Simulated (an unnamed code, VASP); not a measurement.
## One calculation of CsBr, two programs

```
CELL_PARAMETERS angstrom
4.61957 0.00000 0.00000
0.00000 4.61957 0.00000
0.00000 0.00000 4.61957
ATOMIC_POSITIONS crystal
Cs 0.00000 0.00000 0.00000
Br 0.50000 0.50000 0.50000
```

Alike in both runs: task single point; functional PBEsol; k mesh 6 × 6 × 6; occupations gaussian, width 0.02 eV; no spin polarisation.

|  | VASP | unnamed code |
| --- | --- | --- |
| version | VASP 6.6.1 | unnamed code |
| potentials or method | VASP PAW PBE potentials, release 64 (Cs_sv, Br), cutoff 500 eV | scalar-relativistic, plane waves, PAW |
| valence electrons in the cell | 16 | 16 |

The unnamed code gave:

* gap on the k mesh at the Fermi level (eV): 3.62
* least direct gap on the mesh (eV): 3.67
* pressure (GPa): -2.1

Task: Which values does VASP return?

Result: gap on the k mesh at the Fermi level (eV): 3.62; least direct gap on the mesh (eV): 3.67; pressure (GPa): -2.0.

VASP's potentials were made for PBE, not for PBEsol.

Spin-orbit coupling is off throughout.

Time and hardware:

- unnamed code: 3.5 s of wall time on 1 thread (processor not recorded), started by `dft run input.yaml --threads 1 --pin off --max-ram 1331MiB --backend cpu --events-out ev --progress --plain --runs-dir out`.

Each run was timed once on a shared host, so it is rough. A run may also have computed things that aren't shown. The unnamed code was a development build. These times show the scale of the cost.
